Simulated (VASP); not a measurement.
# La8O11 (a cell with a defect) in VASP: relaxation of the atoms with PBEsol

Aim: the relaxation of the atoms of La8O11 (a cell with a defect) with PBEsol.

All numbers are computed with VASP 6.6.1; they aren't measurements. Logs are shortened: lines on timing, memory, paths and dates and some standing lists are left out, and cuts for length are marked.

### Step 1. The cell of the first run

The cell holds a defect, 19 atoms: a = 12.534 Å, b = 6.267 Å, c = 6.600 Å, α = 90.00°, β = 90.00°, γ = 120.00°.

### Step 2. Relaxation of the atoms, PBEsol

The input, INCAR:

```
SYSTEM = La8O11
PREC     = Accurate       ! precision mode
ENCUT    = 520            ! plane-wave cutoff, eV
EDIFF    = 1E-7           ! SCF threshold, eV
ISMEAR   = 0              ! smearing method
SIGMA    = 0.05           ! smearing width, eV
LREAL    = .False.        ! projectors in reciprocal space
LASPH    = .True.         ! aspherical terms in the spheres
NELM     = 200            ! most SCF steps
ALGO     = Normal         ! electronic algorithm
ISIF     = 2              ! what is computed and relaxed
LWAVE    = .False.        ! write WAVECAR
LCHARG   = .False.        ! write CHGCAR
GGA      = PS             ! functional
IBRION   = 2              ! ionic algorithm
NSW      = 60             ! ionic steps
EDIFFG   = -0.02          ! ionic threshold
NELECT   = 152.0        
GGA_COMPAT= .False.      
NELMIN   = 4            
LMAXMIX  = 6              ! l up to which the mixer works
KPAR     = 4
```

The input, KPOINTS:

```
Automatic mesh
0
Gamma
  3 3 2
  0 0 0
```

The input, POSCAR:

```
La8O11
1.0
   12.5335600000      0.0000000000      0.0000000000
   -3.1333900000      5.4271910000      0.0000000000
    0.0000000000      0.0000000000      6.5995320000
La O
8 11
Direct
    0.1666666667      0.6666666667      0.2500000000
    0.3333333333      0.3333333333      0.2500000000
    0.1666666667      0.6666666667      0.7500000000
    0.3333333333      0.3333333333      0.7500000000
    0.6666666667      0.6666666667      0.2500000000
    0.8333333333      0.3333333333      0.2500000000
    0.6666666667      0.6666666667      0.7500000000
    0.8333333333      0.3333333333      0.7500000000
    0.0000000000      0.5080140000      0.0000000000
    0.2540070000      0.0000000000      0.0000000000
    0.2459930000      0.4919860000      0.5000000000
    0.0000000000      0.5080140000      0.5000000000
    0.2540070000      0.0000000000      0.5000000000
    0.7459930000      0.4919860000      0.0000000000
    0.5000000000      0.5080140000      0.0000000000
    0.7540070000      0.0000000000      0.0000000000
    0.7459930000      0.4919860000      0.5000000000
    0.5000000000      0.5080140000      0.5000000000
    0.7540070000      0.0000000000      0.5000000000
```

Potentials or basis: VASP PAW PBE potentials, release 64 (La, O).

Started as:

```sh
cat potpaw_PBE.64/La/POTCAR potpaw_PBE.64/O/POTCAR > POTCAR
mpirun -np 4 vasp_std > vasp.out
```

OUTCAR:

```text
SYSTEM = La8O11
   PREC = Accurate
   ENCUT = 520
   EDIFF = 1E-7
   ISMEAR = 0
   LREAL = .False.
   LASPH = .True.
   NELM = 200
   ISIF = 2
   GGA = PS
   IBRION = 2
   NSW = 60
   EDIFFG = -0.02
   NELECT = 152.0
   NELMIN = 4

 ion  position               nearest neighbor table
   1  0.167  0.667  0.250-   9 2.45  12 2.45  11 2.45  10 2.45  13 2.45   3 3.30   3 3.30   2 3.62
                             6 3.62   2 3.62
   2  0.333  0.333  0.250-  11 2.45  15 2.45  18 2.45  10 2.45  13 2.45   4 3.30   4 3.30   1 3.62
                             5 3.62   1 3.62
   3  0.167  0.667  0.750-   9 2.45  12 2.45  11 2.45  10 2.45  13 2.45   1 3.30   1 3.30   4 3.62
                             8 3.62   4 3.62
   4  0.333  0.333  0.750-  11 2.45  15 2.45  18 2.45  10 2.45  13 2.45   2 3.30   2 3.30   3 3.62
                             7 3.62   3 3.62
   5  0.667  0.667  0.250-  15 2.45  18 2.45  17 2.45  14 2.45  16 2.45  19 2.45   7 3.30   7 3.30
                             6 3.62   2 3.62   6 3.62
   6  0.833  0.333  0.250-  14 2.45  17 2.45   9 2.45  12 2.45  16 2.45  19 2.45   8 3.30   8 3.30
                             5 3.62   1 3.62   5 3.62
   7  0.667  0.667  0.750-  15 2.45  18 2.45  17 2.45  14 2.45  16 2.45  19 2.45   5 3.30   5 3.30
                             8 3.62   4 3.62   8 3.62
   8  0.833  0.333  0.750-  14 2.45  17 2.45   9 2.45  12 2.45  16 2.45  19 2.45   6 3.30   6 3.30
                             7 3.62   3 3.62   7 3.62
   9  0.000  0.508  0.000-   1 2.45   3 2.45   6 2.45   8 2.45
  10  0.254  0.000  0.000-   1 2.45   3 2.45   2 2.45   4 2.45
  11  0.246  0.492  0.500-   2 2.45   4 2.45   3 2.45   1 2.45
  12  0.000  0.508  0.500-   1 2.45   3 2.45   6 2.45   8 2.45
  13  0.254  0.000  0.500-   1 2.45   3 2.45   2 2.45   4 2.45
  14  0.746  0.492  0.000-   6 2.45   8 2.45   7 2.45   5 2.45
  15  0.500  0.508  0.000-   5 2.45   7 2.45   2 2.45   4 2.45
  16  0.754  0.000  0.000-   5 2.45   7 2.45   6 2.45   8 2.45
  17  0.746  0.492  0.500-   6 2.45   8 2.45   7 2.45   5 2.45
  18  0.500  0.508  0.500-   5 2.45   7 2.45   2 2.45   4 2.45
  19  0.754  0.000  0.500-   5 2.45   7 2.45   6 2.45   8 2.45

  Warning from LATTYP: Monoclinic adjustment (A1->A3, A2->A1, A3->A2)!
  LATTYP: Found a simple orthorhombic cell.
 ALAT       =     6.2667802772
 B/A-ratio  =     1.0530977165
 C/A-ratio  =     1.7320507565

  Lattice vectors:

 A1 = (  -3.1333900000,   5.4271910000,   0.0000000000)
 A2 = (   0.0000000000,   0.0000000000,   6.5995320000)
 A3 = (   9.4001700000,   5.4271910000,   0.0000000000)

Analysis of symmetry for initial positions (statically):
=====================================================================
 Subroutine PRICEL returns:
 Original cell was already a primitive cell.

 Routine SETGRP: Setting up the symmetry group for a
 simple orthorhombic supercell.

 Subroutine GETGRP returns: Found  2 space group operations
 (whereof  2 operations were pure point group operations)
 out of a pool of  8 trial point group operations.

The static configuration has the point symmetry C_1h.

Analysis of symmetry for dynamics (positions and initial velocities):
=====================================================================
 Subroutine PRICEL returns:
 Original cell was already a primitive cell.

 Routine SETGRP: Setting up the symmetry group for a
 simple orthorhombic supercell.

 Subroutine GETGRP returns: Found  2 space group operations
 (whereof  2 operations were pure point group operations)
 out of a pool of  8 trial point group operations.

The dynamic configuration has the point symmetry C_1h.

 Subroutine INISYM returns: Found  2 space group operations
 (whereof  2 operations are pure point group operations),
 and found     1 'primitive' translations

----------------------------------------------------------------------------------------

                                     Primitive cell

  volume of cell :     448.9135

  direct lattice vectors                    reciprocal lattice vectors
    12.533560000  0.000000000  0.000000000     0.079785791  0.046064345  0.000000000
    -3.133390000  5.427191000  0.000000000     0.000000000  0.184257381  0.000000000
     0.000000000  0.000000000  6.599532000     0.000000000  0.000000000  0.151525896

  length of vectors
    12.533560000  6.266780277  6.599532000     0.092128695  0.184257381  0.151525896

[... 70 lines left out ...]
            Coordinates               Weight
  0.000000  0.000000  0.000000      1.000000
  0.333333 -0.000000  0.000000      2.000000
  0.000000  0.333333  0.000000      2.000000
  0.333333  0.333333  0.000000      2.000000
 -0.333333  0.333333  0.000000      2.000000
  0.000000  0.000000  0.500000      1.000000
  0.333333 -0.000000  0.500000      2.000000
  0.000000  0.333333  0.500000      2.000000
  0.333333  0.333333  0.500000      2.000000
 -0.333333  0.333333  0.500000      2.000000
   k-points           NKPTS =     10   k-points in BZ     NKDIM =     10   number of bands    NBANDS=     91
   number of dos      NEDOS =    301   number of ions     NIONS =     19
   total plane-waves  NPLWV = 230400
   dimension x,y,z NGX =    96 NGY =   48 NGZ =   50
   dimension x,y,z NGXF=   192 NGYF=   96 NGZF=  100
   ions per type =               8  11
   NGX,Y,Z   is equivalent  to a cutoff of  12.73, 12.73, 12.60 a.u.
   NGXF,Y,Z  is equivalent  to a cutoff of  25.47, 25.47, 25.19 a.u.
 SYSTEM =  La8O11
   PREC   = accura    normal or accurate (medium, high low for compatibility)
   ISTART =      0    job   : 0-new  1-cont  2-samecut
   ICHARG =      2    charge: 1-file 2-atom 10-const
   ISPIN  =      1    spin polarized calculation?
   LNONCOLLINEAR =      F non collinear calculations
   LSORBIT =      F    spin-orbit coupling
   LASPH  =      T    aspherical Exc in radial PAW
   ENCUT  =  520.0 eV  38.22 Ry    6.18 a.u.  23.30 11.65 12.27*2*pi/ulx,y,z
   NELM   =    200;   NELMIN=  4; NELMDL= -5     # of ELM steps
   EDIFF  = 0.1E-06   stopping-criterion for ELM
   LREAL  =      F    real-space projection
   EDIFFG = -.2E-01   stopping-criterion for IOM
   NSW    =     60    number of steps for IOM
   IBRION =      2    ionic relax: 0-MD 1-quasi-New 2-CG
   NFREE  =      1    steps in history (QN), initial steepest desc. (CG)
   ISIF   =      2    stress and relaxation
   ISYM   =      2    0-nonsym 1-usesym 2-fastsym
   POTIM  = 0.5000    time-step for ionic-motion
   TEBEG  =    0.0;   TEEND  =   0.0 temperature during run
   PSTRESS=    0.0 pullay stress
   NELECT =     152.0000    total number of electrons
   NUPDOWN=      -1.0000    fix difference up-down
   EMIN   =  10.00;   EMAX   =-10.00  energy-range for DOS
   EFERMI =   0.00;   METHOD = LEGACY
   ISMEAR =     0;   SIGMA  =   0.05  broadening in eV -4-tet -1-fermi 0-gaus
   EFERMI_NEDOS =   21; number of points for ismear=-14 and -15
   IALGO  =     38    algorithm
   IMIX   =      4    mixing-type and parameters
     AMIX     =   0.40;   BMIX     =  1.00
     AMIX_MAG =   1.60;   BMIX_MAG =  1.00
  volume/ion in A,a.u.               =      23.63       159.44
  Fermi-wavevector in a.u.,A,eV,Ry     =   1.141042  2.156258 17.714484  1.301978
  Thomas-Fermi vector in A             =   2.277743
   LORBIT       =      0    0 simple, 1 ext, 2 COOP (PROOUT), +10 PAW based schemes
   GGA     = PS    functional components
   LHFCALC =     F    Hartree Fock is set to
   AEXX    =    0.0000 exact exchange contribution
   IVDW    =     0    specifies the selected vdW correction
   LEPSILON=     F    determine dielectric tensor
   LRPA    =     F    only Hartree local field effects (RPA)
 conjugate gradient relaxation of ions
 non-spin polarized calculation
 Gauss-broadening in eV      SIGMA  =   0.05
  energy-cutoff  :      520.00
  volume of cell :      448.91
 maximum number of plane-waves:     12152
 NGX is ok and might be reduce to    96

--------------------------------------- Ionic step        1  -------------------------------------------

 number of electron     151.9999949 magnetization

 Free energy of the ion-electron system (eV)
  ---------------------------------------------------
  ext. energy  EPLUGINS =         0.00000000
  ---------------------------------------------------
  free energy    TOTEN  =      -167.25881252 eV

  energy without entropy =     -167.25778177  energy(sigma->0) =     -167.25829714

------------------------ aborting loop because EDIFF is reached ----------------------------------------

  FORCE on cell =-STRESS in cart. coord.  units (eV):
  Direction    XX          YY          ZZ          XY          YZ          ZX
  --------------------------------------------------------------------------------------
  -------------------------------------------------------------------------------------
  Total      -19.4522710    -21.4082079    -28.0249065     -2.7984743      0.0000000      0.0000000
  in kB      -69.4253702    -76.4061307   -100.0212010     -9.9877858      0.0000000      0.0000000
  external PRESSURE =     -81.9509006 kB  Pullay stress =       0.0000000 kB
[... 140 lines left out ...]
  FREE ENERGIE OF THE ION-ELECTRON SYSTEM (eV)
  ---------------------------------------------------
  free  energy   TOTEN  =      -168.4614195185 eV

  energy  without entropy=     -168.4614195185  energy(sigma->0) =     -168.46141952

[... ionic steps 4 to 16 ...]

--------------------------------------- Ionic step       17  -------------------------------------------

 number of electron     151.9999948 magnetization

------------------------ aborting loop because EDIFF is reached ----------------------------------------
[... 101 lines left out ...]
--------------------------------------- Ionic step       19  -------------------------------------------

 number of electron     151.9999948 magnetization

 Free energy of the ion-electron system (eV)
  ---------------------------------------------------
  ext. energy  EPLUGINS =         0.00000000
  ---------------------------------------------------
  free energy    TOTEN  =      -168.62596431 eV

  energy without entropy =     -168.62596431  energy(sigma->0) =     -168.62596431

 E-fermi :   3.3567     XC(G=0):  -8.1974

 val. band max:        3.1211066926   @ k =   0.0000   0.0000   0.0000
 cond. band min:       4.7458184595   @ k =   0.0000   0.0000   0.0000
 fundamental gap:      1.6247117669
 Fermi energy:         3.3567453594

 k-point     1 :       0.0000    0.0000    0.0000
  band No.  band energies     occupation
      1     -27.6040      2.00000
      2     -27.4839      2.00000
      3     -27.2463      2.00000
      4     -27.1939      2.00000
      5     -27.1550      2.00000
      6     -27.0208      2.00000
[... 899 lines left out ...]
     87       7.2980      0.00000
     88       7.3478      0.00000
 [bands above 88 left out]

------------------------ aborting loop because EDIFF is reached ----------------------------------------

  FORCE on cell =-STRESS in cart. coord.  units (eV):
  Direction    XX          YY          ZZ          XY          YZ          ZX
  --------------------------------------------------------------------------------------
  -------------------------------------------------------------------------------------
  Total      -16.4625514    -15.1303385    -20.8941507      0.3464428      0.0000000      0.0000000
  in kB      -58.7550279    -54.0003453    -74.5714548      1.2364584      0.0000000      0.0000000
  external PRESSURE =     -62.4422760 kB  Pullay stress =       0.0000000 kB
[... 34 lines left out ...]
  FREE ENERGIE OF THE ION-ELECTRON SYSTEM (eV)
  ---------------------------------------------------
  free  energy   TOTEN  =      -168.6259643052 eV

  energy  without entropy=     -168.6259643052  energy(sigma->0) =     -168.62596431

 reached required accuracy - stopping structural energy minimisation
```

Run time: 71 min. Hardware: 4 MPI ranks of Intel Xeon Platinum 8488C (Sapphire Rapids), shared host; peak memory 0.78 GiB.

What came out:

```
Free energy                  : -168.6260 eV
Energy gained by relaxing    : 72.0 meV/atom
Ionic steps                  : 19
Largest force after relaxing : 0.018 eV/Å
```

Forces on the atoms (eV/Å):
```
La   0.000 -0.001  0.008
La  -0.005 -0.002  0.008
La   0.000 -0.001 -0.008
La  -0.005 -0.002 -0.008
La   0.004  0.015  0.009
La  -0.003 -0.014  0.009
La   0.004  0.015 -0.009
La  -0.003 -0.014 -0.009
O    0.001  0.000  0.000
O   -0.002 -0.001  0.000
O    0.004  0.010  0.000
O    0.010 -0.011  0.000
O   -0.008 -0.003  0.000
O    0.006  0.005  0.000
O    0.009 -0.003  0.000
O   -0.006  0.003  0.000
O    0.005  0.005  0.000
O   -0.003 -0.003  0.000
O   -0.006  0.003  0.000
```

Step by step:
| step | energy change (eV) | largest force (eV/Å) | pressure (GPa) |
| --- | --- | --- | --- |
| 1 | 0.0000 | 2.3627 | -8.20 |
| 2 | -1.2011 | 0.5924 | -6.42 |
| 3 | -1.2026 | 0.5745 | -6.50 |
| 4 | -1.2718 | 0.4615 | -6.35 |
| 5 | -1.2786 | 0.4502 | -6.28 |
| 6 | -1.3148 | 0.3446 | -6.15 |
| 7 | -1.3199 | 0.3245 | -6.08 |
| 8 | -1.3495 | 0.1641 | -6.12 |
| 9 | -1.3578 | 0.1273 | -6.15 |
| 10 | -1.3622 | 0.0962 | -6.18 |
| 11 | -1.3623 | 0.0969 | -6.19 |
| 12 | -1.3642 | 0.0497 | -6.20 |
| 13 | -1.3649 | 0.0953 | -6.21 |
| 14 | -1.3661 | 0.0428 | -6.24 |
| 15 | -1.3663 | 0.0442 | -6.26 |
| 16 | -1.3666 | 0.0345 | -6.25 |
| 17 | -1.3666 | 0.0342 | -6.25 |
| 18 | -1.3669 | 0.0257 | -6.25 |
| 19 | -1.3672 | 0.0179 | -6.24 |

Final structure:
```cif
data_structure
_symmetry_space_group_name_H-M 'P 1'
_symmetry_Int_Tables_number 1
_cell_length_a 12.5336
_cell_length_b 6.2668
_cell_length_c 6.5995
_cell_angle_alpha 90.000
_cell_angle_beta 90.000
_cell_angle_gamma 120.000
_cell_volume 448.91
loop_
_atom_site_label
_atom_site_type_symbol
_atom_site_fract_x
_atom_site_fract_y
_atom_site_fract_z
_atom_site_occupancy
La1 La 0.15832 0.67268 0.25995 1
La2 La 0.34213 0.32891 0.25995 1
La3 La 0.15832 0.67268 0.74005 1
La4 La 0.34213 0.32891 0.74005 1
La5 La 0.67183 0.67193 0.24960 1
La6 La 0.82856 0.32817 0.24959 1
La7 La 0.67183 0.67193 0.75040 1
La8 La 0.82856 0.32817 0.75041 1
O1 O 0.01308 0.49147 0.00000 1
O2 O 0.25027 0.00075 0.00000 1
O3 O 0.24974 0.49983 0.50000 1
O4 O 0.00455 0.52773 0.50000 1
O5 O 0.25077 0.00083 0.50000 1
O6 O 0.74977 0.49921 0.00000 1
O7 O 0.48721 0.51018 0.00000 1
O8 O 0.75054 0.99999 0.00000 1
O9 O 0.74976 0.49922 0.50000 1
O10 O 0.49599 0.47533 0.50000 1
O11 O 0.75066 0.00010 0.50000 1
```

Levels at points of the mesh, in eV from the Fermi level:
```tsv
k point	band 73	band 74	band 75	band 76	band 77	band 78	band 79	band 80
(0.00, 0.00, 0.00)	-0.87	-0.74	-0.58	-0.24	1.39	1.72	2.49	3.32
(0.00, 0.00, 0.50)	-1.09	-0.95	-0.84	-0.71	1.84	2.45	2.91	3.35
```

Caveat: the k points lie up to 0.48 Å⁻¹ apart; the cell carries a net charge on a neutralising background, which shifts energy and pressure; the cell is charged against a uniform background, so pressure and absolute levels hang on convention; the PAW data sets were made with another functional, which shifts forces and pressure a little; spin-orbit coupling is left out, which moves the levels of the heavy elements.
